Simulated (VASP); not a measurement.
Write the native input for VASP 6.6.1 that does the following.

```
Task                   : single point
Functional             : PBE
Potentials or basis    : VASP PAW PBE potentials, release 64 (Y_sv)
Cutoff                 : 500 eV
k mesh                 : 6 × 6 × 4
Occupations            : gaussian, width 0.1 eV
Spin                   : no spin polarisation
Dipole correction      : no
Further INCAR settings : ALGO = Normal; EDIFF = 1e-06; NBANDS = 12
```

The structure of Y lies in POSCAR:

```
Y
1.0
    3.3096463870      0.0000000000      0.0000000000
    0.0000000000      3.3096463870      0.0000000000
    0.0000000000      0.0000000000      3.0927666066
Y
1
Direct
    0.5000000000      0.5000000000      0.5000000000
```

The cell was generated, and may not be a known phase.

One way to write it, as run:

INCAR

```
SYSTEM = Y
PREC     = Accurate       ! precision mode
ENCUT    = 500            ! plane-wave cutoff, eV
EDIFF    = 1E-6           ! SCF threshold, eV
ISMEAR   = 0              ! smearing method
SIGMA    = 0.1            ! smearing width, eV
LREAL    = .False.        ! projectors in reciprocal space
LASPH    = .True.         ! aspherical terms in the spheres
NELM     = 120            ! most SCF steps
ALGO     = Normal         ! electronic algorithm
ISIF     = 2              ! what is computed and relaxed
LWAVE    = .False.        ! write WAVECAR
LCHARG   = .True.         ! write CHGCAR
GGA      = PE             ! functional
LELF     = .True.         ! ELF
LVHAR    = .True.       
NBANDS   = 12             ! bands
GGA_COMPAT= .False.
```

KPOINTS

```
regular mesh
0
Gamma
  6 6 4
  0 0 0
```

Potentials or basis: VASP PAW PBE potentials, release 64 (Y_sv).

Run with:

```bash
$ cat potpaw_PBE.64/Y_sv/POTCAR > POTCAR
$ mpirun -np 1 vasp_std > vasp.out
```

It gave:

| Quantity | Value |
| --- | --- |
| Pressure | 0.3 GPa |
| Band gap on the k mesh | zero (an odd number of electrons rules out a gap without spin polarisation) |

Caveat: the k points lie up to 0.51 Å⁻¹ apart, too coarse for converged energies and pressures of a metal.

It took 13 s on 1 thread of Intel Xeon 8481C (shared host), peak memory 0.15 GiB.
